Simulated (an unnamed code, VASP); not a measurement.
## One calculation of Cs3Sc2Br9, two programs

```
CELL_PARAMETERS angstrom
7.75458 0.00000 0.00000
-3.87729 6.71566 0.00000
0.00000 0.00000 19.43944
ATOMIC_POSITIONS crystal
Cs 0.66667 0.33333 0.57478
Cs 0.33333 0.66667 0.42522
Cs 0.33333 0.66667 0.07478
Cs 0.66667 0.33333 0.92522
Cs 0.00000 0.00000 0.75000
Cs 0.00000 0.00000 0.25000
Sc 0.66667 0.33333 0.15570
Sc 0.33333 0.66667 0.84430
Sc 0.33333 0.66667 0.65570
Sc 0.66667 0.33333 0.34430
Br 0.33975 0.16987 0.08808
Br 0.66025 0.83013 0.91192
Br 0.83013 0.16987 0.08808
Br 0.66025 0.83013 0.58808
Br 0.16987 0.83013 0.91192
Br 0.33975 0.16987 0.41192
Br 0.83013 0.66025 0.08808
Br 0.16987 0.83013 0.58808
Br 0.16987 0.33975 0.91192
Br 0.83013 0.16987 0.41192
Br 0.16987 0.33975 0.58808
Br 0.83013 0.66025 0.41192
Br 0.02205 0.51102 0.75000
Br 0.97795 0.48898 0.25000
Br 0.48898 0.51102 0.75000
Br 0.51102 0.48898 0.25000
Br 0.48898 0.97795 0.75000
Br 0.51102 0.02205 0.25000
```

Alike in both runs: task electric field gradients; functional r2SCAN; k mesh 4 × 4 × 2; occupations fermi-dirac, width 0.02 eV; no spin polarisation.

```csv
,VASP,unnamed code
version,VASP 6.6.1,unnamed code
potentials or method,"VASP PAW PBE potentials, release 64 (Cs_sv, Sc_sv, Br)","plane-wave PAW, scalar-relativistic"
plane-wave cutoff (eV),520,500
valence electrons in the cell,224,224
```

```tsv
	VASP	unnamed code	unnamed code less VASP
gap on the k mesh at the Fermi level (eV)	3.37	3.35	-0.021
pressure (GPa)	0.0	-0.1	-0.08
rms of the force components (eV/Å)	0.004	0.016	+0.0118
size of Vzz on the site where it differs most (V/Å²)	117.1	122.5	+5.43
```

VASP's potentials were made for PBE, not for r2SCAN. Atom by atom the forces differ by 0.014 eV/Å (rms over components). The functional is the same, so the differences come from potentials, cutoffs and numerics.

Neither program's run includes spin-orbit coupling.

Time and hardware:

- unnamed code: 256 s of wall time on 2 threads of an Arm Neoverse N1, started by `dft run input.yaml --threads 2 --pin off --max-ram 5120MiB --backend cpu --events-out ev --progress --plain --runs-dir out`.

Each time is that of a single run on a shared host, so it is rough. A time includes anything else that the run computed. The unnamed code was a development build.
